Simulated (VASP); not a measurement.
Al:

```
Al
1.0
     0.00000    2.02481    2.02481
     2.02481    0.00000    2.02481
     2.02481    2.02481    0.00000
Al
1
Direct
  0.00000 0.00000 0.00000
```

```yaml
Program: VASP 6.6.1
Task: relaxation of cell and atoms
Functional: r2SCAN
Potentials_or_basis: VASP PAW PBE potentials, release 64 (Al)
Cutoff: 550 eV
k_mesh: 9 × 9 × 9
Occupations: gaussian, width 0.1 eV
Spin: no spin polarisation
```

At the start: pressure -3.4 GPa; volume 16.60 Å³/atom.

How do energy, volume and symmetry change on relaxing?

Over 3 steps the energy falls by 8.1 meV/atom and the volume is 15.88 Å³/atom (-4.3 %); space group Fm-3m (No. 225, to 0.1 Å) before and after.

Step by step:
| step | energy change (eV) | largest force (eV/Å) | pressure (GPa) | volume (Å³) |
| --- | --- | --- | --- | --- |
| 1 | 0.0000 | 0.0000 | -3.43 | 16.60 |
| 2 | -0.0078 | 0.0000 | 0.70 | 15.76 |
| 3 | -0.0081 | 0.0000 | 0.02 | 15.88 |

Final structure:
```
Al
1.0
     0.00000    1.99513    1.99513
     1.99513    0.00000    1.99513
     1.99513    1.99513    0.00000
Al
1
Direct
  0.00000 0.00000 0.00000
```

Caveat: the PAW data sets were made with another functional, which shifts forces and pressure a little.

The r2SCAN cell relaxation behind this took 30 s of wall time on one MPI rank of Intel Xeon (Emerald Rapids). Launch command: `mpirun -np 1 vasp_std > vasp.out`. The host was shared with other jobs.
